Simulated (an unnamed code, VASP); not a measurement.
C in VASP and in the unnamed code

```
C
1.0
     1.69430   -2.86618    0.00000
     1.69430    2.86618    0.00000
    -0.21363    0.00000    1.26852
C
1
Direct
  0.50000 0.50000 0.50000
```

Alike in both runs: task relaxation of cell and atoms; functional PBE; k mesh 20 × 20 × 42; occupations gaussian, width 0.1 eV; no spin polarisation.

|  | VASP | unnamed code |
| --- | --- | --- |
| version | VASP 6.6.1 | unnamed code |
| potentials or method | VASP PAW PBE potentials, release 64 (C_h) | scalar-relativistic, plane waves, PAW |
| plane-wave cutoff (eV) | 910 | 420 |
| valence electrons in the cell | 4 | 4 |

```csv
,VASP,unnamed code,unnamed code less VASP
"gap on the k mesh at the Fermi level, each at its own relaxed structure (eV)",none,none,-
relaxed volume (Å³/atom),14.87,21.43,+6.559
relaxed length of the cell vector where the two differ most in proportion (Å),3.666,4.398,+0.7324
```

A gap of «none» marks a metal or a gap that the smearing closes. One of these differences is far larger than is usual between the two programs; its cause wasn't traced.

Noted on VASP's run: the cutoff is under 1.25 times that of the potentials, so the pressure is a little rough; the volume moved by over 15 %.
